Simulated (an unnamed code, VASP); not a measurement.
One calculation of SnSe2, two programs

```
Sn Se
1.0
     3.83901    0.00000    0.00000
    -1.91951    3.32468    0.00000
     0.00000    0.00000    6.56415
Sn Se
1 2
Cartesian
  0.0000 0.0000 0.0000
  0.0000 2.2165 1.5752
  1.9195 1.1082 4.9890
```

Alike in both runs: functional r2SCAN; k mesh 12 × 12 × 4; occupations gaussian, width 0.02 eV; no spin polarisation.

The unnamed code relaxed the structure, and its values are those at the end. VASP's run is a single point on that final structure, the one shown.

|  | VASP | unnamed code |
| --- | --- | --- |
| version | VASP 6.6.1 | unnamed code |
| potentials or method | VASP PAW PBE potentials, release 64 (Sn_d, Se) | scalar-relativistic, plane waves, PAW |
| plane-wave cutoff (eV) | 520 | 500 |
| valence electrons in the cell | 26 | 46 |

```csv
,VASP,unnamed code,unnamed code less VASP
gap on the k mesh at the Fermi level (eV),1.04,1.03,-0.004
least direct gap on the mesh (eV),1.46,1.46,-0.002
pressure (GPa),0.0,0.0,-0.05
rms of the force components (eV/Å),0.004,0.002,-0.0021
```

VASP's potentials were made for PBE, not for r2SCAN. VASP's potentials hold 26 valence electrons a cell and the unnamed code's 46, so a difference there can come from the potentials and not from the codes.

Time and hardware:

|  | unnamed code | VASP |
| --- | --- | --- |
| wall time | 94 s | not given |
| run on | 1 thread | 1 core |
| processor | Intel Xeon at 2.7 GHz | Intel Xeon Platinum 8488C (Sapphire Rapids) |
| launch command | `dft run input.yaml --threads 1 --pin off --max-ram 2560MiB --backend cpu --events-out ev --progress --plain --runs-dir out` | `mpirun -np 1 vasp_std > vasp.out` |

Each time is that of a single run on a host shared with other jobs, which can slow it. The unnamed code's time covers its whole relaxation, of 5 steps. The unnamed code was a development build. These times show the scale of the cost.
